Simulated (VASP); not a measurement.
# Pd (P6/mmm) in VASP: notebook

Pd is run at these levels: RPBE; tasks: single point.

Everything below comes from runs of VASP 6.6.1. Logs are shortened: lines on timing, memory, paths and dates and some standing lists are left out, and cuts for length are marked.

## (1) The cell of the first run

The structure is hexagonal, space group P6/mmm (No. 191). The conventional cell has a = 4.548 Å, b = 4.548 Å, c = 2.707 Å, α = 90.00°, β = 90.00°, γ = 120.00°. Pd (site symmetry 6/mmm) has 14 Pd at 2.71 to 2.95 Å within 3.6 Å. Within 3.5 Å of Pd (site symmetry -6m2) lie 11 Pd at 2.63 to 2.95 Å.

This isn't the form of Pd at room conditions, which is fcc.

## (2) Single point, RPBE (16.17 Å³/atom)

File INCAR:

```
ALGO = Normal
EDIFF = 1E-7
ENCUT = 520
GGA = RP
ISIF = 2
ISMEAR = -1
LASPH = True
LCHARG = False
LREAL = False
LWAVE = False
NBANDS = 22
NELM = 80
PREC = Accurate
SIGMA = 0.1
```

File KPOINTS:

```
k-points
0
Gamma
  9 9 13
```

File POSCAR:

```
Pd
1.0
    4.5483918788      0.0000000000      0.0000000000
   -2.2741959394      3.9390229134      0.0000000000
    0.0000000000      0.0000000000      2.7068388309
Pd
3
Direct
    0.0000000000      0.0000000000      1.0000000000
    0.3333333333      0.6666666667      0.5000000000
    0.6666666667      0.3333333333      0.5000000000
```

Potentials or basis: VASP PAW PBE potentials, release 64 (Pd).

The run is started by

```
> cat potpaw_PBE.64/Pd/POTCAR > POTCAR
> mpirun -np 1 vasp_std > vasp.out
```

OUTCAR:

```text
EDIFF = 1E-7
   ENCUT = 520
   GGA = RP
   ISIF = 2
   ISMEAR = -1
   LASPH = True
   LREAL = False
   NELM = 80
   PREC = Accurate

 ion  position               nearest neighbor table
   1  0.000  0.000  0.000-   2 2.95   3 2.95   2 2.95   3 2.95   2 2.95   2 2.95   3 2.95   3 2.95
                             3 2.95   3 2.95   2 2.95   2 2.95
   2  0.333  0.667  0.500-   3 2.63   3 2.63   3 2.63   1 2.95   1 2.95   1 2.95   1 2.95   1 2.95
                             1 2.95
   3  0.667  0.333  0.500-   2 2.63   2 2.63   2 2.63   1 2.95   1 2.95   1 2.95   1 2.95   1 2.95
                             1 2.95

  LATTYP: Found a hexagonal cell.
 ALAT       =     4.5483918788
 C/A-ratio  =     0.5951199683

  Lattice vectors:

 A1 = (   4.5483918788,   0.0000000000,   0.0000000000)
 A2 = (  -2.2741959394,   3.9390229134,   0.0000000000)
 A3 = (   0.0000000000,   0.0000000000,   2.7068388309)

Analysis of symmetry for initial positions (statically):
=====================================================================
 Subroutine PRICEL returns:
 Original cell was already a primitive cell.

 Routine SETGRP: Setting up the symmetry group for a
 hexagonal supercell.

 Subroutine GETGRP returns: Found 24 space group operations
 (whereof 24 operations were pure point group operations)
 out of a pool of 24 trial point group operations.

The static configuration has the point symmetry D_6h.

Analysis of symmetry for dynamics (positions and initial velocities):
=====================================================================
 Subroutine PRICEL returns:
 Original cell was already a primitive cell.

 Routine SETGRP: Setting up the symmetry group for a
 hexagonal supercell.

 Subroutine GETGRP returns: Found 24 space group operations
 (whereof 24 operations were pure point group operations)
 out of a pool of 24 trial point group operations.

The dynamic configuration has the point symmetry D_6h.

 Subroutine INISYM returns: Found 24 space group operations
 (whereof 24 operations are pure point group operations),
 and found     1 'primitive' translations

----------------------------------------------------------------------------------------

                                     Primitive cell

  volume of cell :      48.4963

  direct lattice vectors                    reciprocal lattice vectors
     4.548391879  0.000000000  0.000000000     0.219857925  0.126935032  0.000000000
    -2.274195939  3.939022913  0.000000000     0.000000000  0.253870064  0.000000000
     0.000000000  0.000000000  2.706838831     0.000000000  0.000000000  0.369434629

  length of vectors
     4.548391879  4.548391879  2.706838831     0.253870064  0.253870064  0.369434629

  position of ions in fractional coordinates (direct lattice)
     0.000000000  0.000000000  0.000000000
     0.333333333  0.666666667  0.500000000
     0.666666667  0.333333333  0.500000000

  ion indices of the primitive-cell ions
   primitive index   ion index
                 1           1
                 2           2
                 3           3

----------------------------------------------------------------------------------------

 KPOINTS: k-points

Automatic generation of k-mesh.
 Grid dimensions read from file:
 generate k-points for:    9    9   13

 Generating k-lattice:

  Cartesian coordinates                     Fractional coordinates (reciprocal lattice)
     0.024428658  0.014103892  0.000000000     0.111111111  0.000000000  0.000000000
     0.000000000  0.028207785  0.000000000     0.000000000  0.111111111  0.000000000
     0.000000000  0.000000000  0.028418048     0.000000000  0.000000000  0.076923077

  Length of vectors
     0.028207785  0.028207785  0.028418048

  Shift w.r.t. Gamma in fractional coordinates (k-lattice)
     0.000000000  0.000000000  0.000000000

 Subroutine IBZKPT returns following result:
 ===========================================

 Found     84 irreducible k-points:

 Following reciprocal coordinates:
            Coordinates               Weight
  0.000000  0.000000  0.000000      1.000000
  0.111111 -0.000000  0.000000      6.000000
  0.222222 -0.000000  0.000000      6.000000
  0.333333 -0.000000  0.000000      6.000000
  0.444444 -0.000000  0.000000      6.000000
  0.111111  0.111111  0.000000      6.000000
[... 16 lines left out ...]
  0.333333  0.222222  0.076923     24.000000
  0.333333  0.333333  0.076923      4.000000
 [... further k-points ...]
   k-points           NKPTS =     84   k-points in BZ     NKDIM =     84   number of bands    NBANDS=     22
   number of dos      NEDOS =    301   number of ions     NIONS =      3
   total plane-waves  NPLWV =  25920
   dimension x,y,z NGX =    36 NGY =   36 NGZ =   20
   dimension x,y,z NGXF=    72 NGYF=   72 NGZF=   40
   ions per type =               3
   NGX,Y,Z   is equivalent  to a cutoff of  13.16, 13.16, 12.28 a.u.
   NGXF,Y,Z  is equivalent  to a cutoff of  26.32, 26.32, 24.57 a.u.
 SYSTEM =  unknown system
   PREC   = accura    normal or accurate (medium, high low for compatibility)
   ISTART =      0    job   : 0-new  1-cont  2-samecut
   ICHARG =      2    charge: 1-file 2-atom 10-const
   ISPIN  =      1    spin polarized calculation?
   LNONCOLLINEAR =      F non collinear calculations
   LSORBIT =      F    spin-orbit coupling
   LASPH  =      T    aspherical Exc in radial PAW
   ENCUT  =  520.0 eV  38.22 Ry    6.18 a.u.   8.46  8.46  5.03*2*pi/ulx,y,z
   NELM   =     80;   NELMIN=  2; NELMDL= -5     # of ELM steps
   EDIFF  = 0.1E-06   stopping-criterion for ELM
   LREAL  =      F    real-space projection
   EDIFFG = 0.1E-05   stopping-criterion for IOM
   NSW    =      0    number of steps for IOM
   IBRION =     -1    ionic relax: 0-MD 1-quasi-New 2-CG
   NFREE  =      0    steps in history (QN), initial steepest desc. (CG)
   ISIF   =      2    stress and relaxation
   ISYM   =      2    0-nonsym 1-usesym 2-fastsym
   POTIM  = 0.5000    time-step for ionic-motion
   TEBEG  =    0.0;   TEEND  =   0.0 temperature during run
   PSTRESS=    0.0 pullay stress
   NELECT =      30.0000    total number of electrons
   NUPDOWN=      -1.0000    fix difference up-down
   EMIN   =  10.00;   EMAX   =-10.00  energy-range for DOS
   EFERMI =   0.00;   METHOD = LEGACY
   ISMEAR =    -1;   SIGMA  =   0.10  broadening in eV -4-tet -1-fermi 0-gaus
   EFERMI_NEDOS =   21; number of points for ismear=-14 and -15
   IALGO  =     38    algorithm
   IMIX   =      4    mixing-type and parameters
     AMIX     =   0.40;   BMIX     =  1.00
     AMIX_MAG =   1.60;   BMIX_MAG =  1.00
  volume/ion in A,a.u.               =      16.17       109.09
  Fermi-wavevector in a.u.,A,eV,Ry     =   1.394908  2.635994 26.473796  1.945769
  Thomas-Fermi vector in A             =   2.518412
   LORBIT       =      0    0 simple, 1 ext, 2 COOP (PROOUT), +10 PAW based schemes
   GGA     = RP    functional components
   LHFCALC =     F    Hartree Fock is set to
   AEXX    =    0.0000 exact exchange contribution
   IVDW    =     0    specifies the selected vdW correction
   LEPSILON=     F    determine dielectric tensor
   LRPA    =     F    only Hartree local field effects (RPA)
 non-spin polarized calculation
  energy-cutoff  :      520.00
  volume of cell :       48.50
 maximum number of plane-waves:      1336
 NGX is ok and might be reduce to    36

 number of electron      30.0000005 magnetization

 Free energy of the ion-electron system (eV)
  ---------------------------------------------------
  ext. energy  EPLUGINS =         0.00000000
  ---------------------------------------------------
  free energy    TOTEN  =       -13.68773666 eV

  energy without entropy =      -13.49725746  energy(sigma->0) =      -13.59249706

 E-fermi :   8.4643     XC(G=0): -12.4917

 val. band max:        8.4614443918   @ k =   0.1111  -0.0000   0.3846
 cond. band min:       8.4659058545   @ k =   0.3333   0.3333   0.3846
 fundamental gap:      0.0044614627
 Fermi energy:         8.4642891702

 k-point     1 :       0.0000    0.0000    0.0000
  band No.  band energies     occupation
      1       2.0293      2.00000
      2       3.9047      2.00000
      3       5.2533      2.00000
      4       5.6036      2.00000
      5       5.6036      2.00000
      6       5.6036      2.00000
[... 14 lines left out ...]
     21      16.1889      0.00000
     22      16.4901      0.00000

 k-point     2 :       0.1111   -0.0000    0.0000
  band No.  band energies     occupation
      1       2.1731      2.00000
      2       3.9474      2.00000
      3       5.0651      2.00000
      4       5.2280      2.00000
      5       5.2962      2.00000
      6       5.5767      2.00000
[... 14 lines left out ...]
     21      17.2451      0.00000
     22      18.0484      0.00000

 k-point     3 :       0.2222   -0.0000    0.0000
  band No.  band energies     occupation
      1       2.5854      2.00000
      2       4.0476      2.00000
      3       4.5827      2.00000
      4       5.0478      2.00000
      5       5.1092      2.00000
      6       5.4864      2.00000
[... 14 lines left out ...]
     21      18.9398      0.00000
     22      20.2549      0.00000

 k-point     4 :       0.3333   -0.0000    0.0000
  band No.  band energies     occupation
      1       3.1955      2.00000
      2       3.9920      2.00000
      3       4.4141      2.00000
      4       4.8535      2.00000
      5       5.0460      2.00000
      6       5.3212      2.00000
[... 14 lines left out ...]
     21      20.6536      0.00000
     22      22.2573      0.00000

 k-point     5 :       0.4444   -0.0000    0.0000
  band No.  band energies     occupation
      1       3.7166      2.00000
      2       3.9575      2.00000
      3       4.3866      2.00000
      4       4.7951      2.00000
      5       5.0519      2.00000
      6       5.0742      2.00000
[... 14 lines left out ...]
     21      22.3055      0.00000
     22      23.5777      0.00000

 k-point     6 :       0.1111    0.1111    0.0000
  band No.  band energies     occupation
      1       2.4507      2.00000
      2       4.0213      2.00000
      3       4.8184      2.00000
      4       4.8563      2.00000
      5       5.2062      2.00000
      6       5.5743      2.00000
[... 14 lines left out ...]
     21      19.2793      0.00000
     22      19.3511      0.00000

 k-point     7 :       0.2222    0.1111    0.0000
  band No.  band energies     occupation
      1       2.9567      2.00000
      2       4.0712      2.00000
      3       4.4617      2.00000
      4       4.6906      2.00000
      5       5.0949      2.00000
      6       5.4881      2.00000
[... 324 lines left out ...]
      6       5.3925      2.00000
[... 14 lines left out ...]
     21      22.6451      0.00000
     22      23.4363      0.00000

 k-point    21 :       0.4444    0.1111    0.0769
  band No.  band energies     occupation
      1       3.8035      2.00000
      2       4.2273      2.00000
      3       4.3429      2.00000
      4       4.9424      2.00000
      5       4.9655      2.00000
      6       5.2331      2.00000
[... 14 lines left out ...]
     21      22.1576      0.00000
     22      24.1877      0.00000

 k-point    22 :       0.2222    0.2222    0.0769
  band No.  band energies     occupation
      1       3.5559      2.00000
      2       4.0903      2.00000
      3       4.4165      2.00000
      4       4.6634      2.00000
      5       5.1248      2.00000
      6       5.5077      2.00000
[... 14 lines left out ...]
     21      22.9918      0.00000
     22      23.0675      0.00000

 k-point    23 :       0.3333    0.2222    0.0769
  band No.  band energies     occupation
      1       3.7424      2.00000
      2       4.1552      2.00000
      3       4.3037      2.00000
      4       4.8689      2.00000
      5       5.0277      2.00000
      6       5.3947      2.00000
[... 14 lines left out ...]
     21      21.9221      0.00000
     22      24.3810      0.00000

 k-point    24 :       0.3333    0.3333    0.0769
  band No.  band energies     occupation
      1       3.7034      2.00000
      2       4.2416      2.00000
      3       4.2416      2.00000
      4       4.9722      2.00000
      5       4.9722      2.00000
      6       5.3662      2.00000
[... 14 lines left out ...]
     21      19.9134      0.00000
     22      24.9970      0.00000

 [... further k-points ...]
[... 5 lines left out ...]
  --------------------------------------------------------------------------------------
  -------------------------------------------------------------------------------------
  Total       -0.0724100     -0.0724100     -0.0084088      0.0000000      0.0000000      0.0000000
  in kB       -2.3922146     -2.3922146     -0.2778036      0.0000000      0.0000000      0.0000000
  external PRESSURE =      -1.6874110 kB  Pullay stress =       0.0000000 kB

 VOLUME and BASIS-vectors are now :
 -----------------------------------------------------------------------------
  energy-cutoff  :      520.00
  volume of cell :       48.50
      direct lattice vectors                 reciprocal lattice vectors
     4.548391879  0.000000000  0.000000000     0.219857925  0.126935032  0.000000000
    -2.274195939  3.939022913  0.000000000     0.000000000  0.253870064  0.000000000
     0.000000000  0.000000000  2.706838831     0.000000000  0.000000000  0.369434629

 POSITION                                       TOTAL-FORCE (eV/Angst)
 -----------------------------------------------------------------------------------
      0.00000      0.00000      0.00000         0.000000      0.000000      0.000000
     -0.00000      2.62602      1.35342        -0.000000      0.000000     -0.000000
      2.27420      1.31301      1.35342         0.000000     -0.000000      0.000000
 -----------------------------------------------------------------------------------
    total drift:                                0.000000      0.000000     -0.000000

  FREE ENERGIE OF THE ION-ELECTRON SYSTEM (eV)
  ---------------------------------------------------
  free  energy   TOTEN  =       -13.6877366612 eV

  energy  without entropy=      -13.4972574648  energy(sigma->0) =      -13.59249706
```

Run time: 27 s. Hardware: 1 thread of Intel Xeon 6975P-C (Granite Rapids), shared host; peak memory 0.21 GiB.

Results:

* Free energy: -13.6877 eV
* Pressure: -0.2 GPa
* Band gap on the k mesh: zero (bands 15 and 16 overlap by 0.78 eV)

Stress tensor (GPa, compression positive):
```
-0.24  0.00  0.00
 0.00 -0.24  0.00
 0.00  0.00 -0.03
```

Caveat: the PAW data sets were made with another functional, which shifts forces and pressure a little.

## (3) Single point, RPBE (16.81 Å³/atom)

This run uses another cell than the first one, of 16.81 Å³/atom.

File INCAR:

```
SYSTEM = Pd
PREC = Accurate
ENCUT = 520
EDIFF = 1E-7
ISMEAR = -1
SIGMA = 0.1
LREAL = .False.
LASPH = .True.
NELM = 80
ALGO = Normal
ISIF = 2
LWAVE = .False.
LCHARG = .True.
GGA = RP
LELF = .True.
LVHAR = .True.
NBANDS = 22
```

File KPOINTS:

```
Automatic mesh
0
Gamma
  9 9 13
  0 0 0
```

File POSCAR:

```
Pd
1.0
    4.6082460042      0.0000000000      0.0000000000
   -2.3041230021      3.9908581065      0.0000000000
    0.0000000000      0.0000000000      2.7424592162
Pd
3
Direct
    0.0000000000      0.0000000000      1.0000000000
    0.3333333333      0.6666666667      0.5000000000
    0.6666666667      0.3333333333      0.5000000000
```

Potentials or basis: VASP PAW PBE potentials, release 64 (Pd).

The run is started by

```
> cat potpaw_PBE.64/Pd/POTCAR > POTCAR
> mpirun -np 1 vasp_std > vasp.out
```

Wall time 32 s (1 thread of Intel Xeon 6975P-C (Granite Rapids), shared host); peak memory 0.21 GiB.

The run converged. Its results:

```yaml
Free_energy: -13.6562 eV
Pressure: -5.0 GPa
Band_gap_on_the_k_mesh: zero (bands 15 and 16 overlap by 0.73 eV)
```

Stress tensor (GPa, compression positive):
```
-5.04  0.00  0.00
 0.00 -5.04  0.00
 0.00  0.00 -4.86
```

Levels at points of the mesh, in eV from the Fermi level:
| k point | band 11 | band 12 | band 13 | band 14 | band 15 | band 16 | band 17 | band 18 | band 19 | band 20 |
| --- | --- | --- | --- | --- | --- | --- | --- | --- | --- | --- |
| (0.00, 0.00, 0.00) | -1.33 | -1.33 | -1.22 | -1.22 | 0.07 | 0.07 | 6.96 | 6.96 | 6.97 | 6.97 |

Caveat: the cell stands under tension; the PAW data sets were made with another functional, which shifts forces and pressure a little.
